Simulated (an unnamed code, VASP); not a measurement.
Two plane-wave programs on GaSbH2

```
Ga Sb H
1.0
     4.45767    0.00000    0.00000
    -2.22883    3.86045    0.00000
     0.00000    0.00000   32.00000
Ga Sb H
1 1 2
Cartesian
  0.0000 2.5736 16.3885
  2.2288 1.2868 15.5985
  0.0000 2.5736 17.9554
  2.2288 1.2868 13.8876
```

Change from the starting cell: biaxial strain +0.020, then relaxed in part.

Alike in both runs: functional PBE; dispersion D3(BJ); k mesh 9 × 9 × 1; occupations gaussian, width 0.02 eV; no spin polarisation.

The unnamed code relaxed the structure, and its values are those at the end. VASP's run is a single point on that final structure, the one shown.

|  | VASP | unnamed code |
| --- | --- | --- |
| version | VASP 6.6.1 | unnamed code |
| potentials or method | VASP PAW PBE potentials, release 64 (Ga_d, Sb, H) | scalar-relativistic, plane waves, PAW |
| plane-wave cutoff (eV) | 400 | 420 |
| valence electrons in the cell | 20 | 30 |

|  | VASP | unnamed code | unnamed code less VASP |
| --- | --- | --- | --- |
| gap on the k mesh at the Fermi level (eV) | 1.04 | 1.04 | 0.000 |
| least direct gap on the mesh (eV) | 1.04 | 1.04 | 0.000 |
| rms of the force components (eV/Å) | 0.045 | 0.002 | -0.0430 |

VASP's potentials hold 20 valence electrons a cell and the unnamed code's 30, so a difference there can come from the potentials and not from the codes. The unnamed code's warnings: stress scf threshold loose.

Spin-orbit coupling is off throughout.
